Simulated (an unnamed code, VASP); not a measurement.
**Cd: VASP beside the unnamed code**

```xyz
1
Lattice="2.5176 1.4535 1.0579 -2.5176 1.4535 1.0579 0.0000 -2.9070 1.0579" Properties=species:S:1:pos:R:3 pbc="T T T"
Cd    0.0000    0.0000    0.0000
```

Alike in both runs: task relaxation of cell and atoms; functional PBE; k mesh 21 × 21 × 21; occupations gaussian, width 0.1 eV; no spin polarisation.

|  | VASP | unnamed code |
| --- | --- | --- |
| version | VASP 6.6.1 | unnamed code |
| potentials or method | VASP PAW PBE potentials, release 64 (Cd) | scalar-relativistic, plane waves, PAW |
| plane-wave cutoff (eV) | 600 | 420 |
| valence electrons in the cell | 12 | 20 |

|  | VASP | unnamed code | unnamed code less VASP |
| --- | --- | --- | --- |
| gap on the k mesh at the Fermi level, each at its own relaxed structure (eV) | none | none | - |
| relaxed volume (Å³/atom) | 23.79 | 23.70 | -0.097 |
| relaxed length of the cell vector where the two differ most in proportion (Å) | 3.033 | 3.029 | -0.0044 |

A gap of «none» marks a metal or a gap that the smearing closes. VASP's potentials hold 12 valence electrons a cell and the unnamed code's 20, so a difference there can come from the potentials and not from the codes.
